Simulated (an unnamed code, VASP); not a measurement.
**One calculation of PbO, two programs**

The input INCAR:

```
SYSTEM = PbO
ALGO     = Normal         ! electronic algorithm
EDIFF    = 1E-6           ! SCF threshold, eV
EDIFFG   = -0.005         ! ionic threshold
ENCUT    = 600            ! plane-wave cutoff, eV
GGA      = PE             ! functional
IBRION   = 2              ! ionic algorithm
ISIF     = 3              ! what is computed and relaxed
ISMEAR   = -1             ! smearing method
LASPH    = .True.         ! aspherical terms in the spheres
LCHARG   = .False.        ! write CHGCAR
LREAL    = .False.        ! projectors in reciprocal space
LWAVE    = .False.        ! write WAVECAR
NELM     = 100            ! most SCF steps
NSW      = 100            ! ionic steps
PREC     = Accurate       ! precision mode
SIGMA    = 0.05           ! smearing width, eV
```

The input KPOINTS:

```
k-points
0
Gamma
  12 12 12
  0 0 0
```

The input POSCAR:

```
PbO
1.0
    0.0000000000      2.3131666536      2.3131666536
    2.3131666536      0.0000000000      2.3131666536
    2.3131666536      2.3131666536      0.0000000000
Pb O
1 1
Direct
    0.0000000000      0.0000000000      0.0000000000
    0.5000000000      0.5000000000      0.5000000000
```

Input for the unnamed code:

```yaml
crystal:
  lattice:
    - [0.0, 2.3131666536, 2.3131666536]
    - [2.3131666536, 0.0, 2.3131666536]
    - [2.3131666536, 2.3131666536, 0.0]
  atoms:
    - { symbol: Pb, position: [0.0, 0.0, 0.0] }
    - { symbol: O, position: [0.5, 0.5, 0.5] }
kpoints:
  mp_grid: { grid: [12, 12, 12] }
scf:
  occupations: { method: fermi_dirac, width: 0.05 }
hamiltonian:
  xc: pbe
  pseudopotentials: { kind: paw }
output:
  forces: true
  stress: true
relax:
  f_tol: 0.005
  max_steps: 80
  cell: {}
```

Alike in both runs: task relaxation of cell and atoms; functional PBE; k mesh 12 × 12 × 12; occupations fermi-dirac, width 0.05 eV; no spin polarisation.

|  | VASP | unnamed code |
| --- | --- | --- |
| version | VASP 6.6.1 | unnamed code |
| potentials or method | VASP PAW PBE potentials, release 64 (Pb_d, O) | PAW with the unnamed code's default frozen-core files, scalar-relativistic |
| plane-wave cutoff (eV) | 600 | 420 |
| valence electrons in the cell | 20 | 20 |

```csv
,VASP,unnamed code,unnamed code less VASP
relaxed volume (Å³/atom),18.16,18.24,+0.084
relaxed cell length with the largest relative difference (Å),3.717,3.723,+0.0057
```

Neither program's run includes spin-orbit coupling. Noted on VASP's run: the volume moved by over 15 %.

How long it took:

- unnamed code: 24 s of wall time on 1 thread of an Arm Neoverse V1, started by `dft run input.yaml --threads 1 --pin off --max-ram 2048MiB --backend cpu --events-out ev --progress --plain --runs-dir out`.

Each run was timed once on a host shared with other jobs, which can slow it. The unnamed code's time covers its whole relaxation, of 13 steps. The unnamed code was a development build. These times show the scale of the cost.
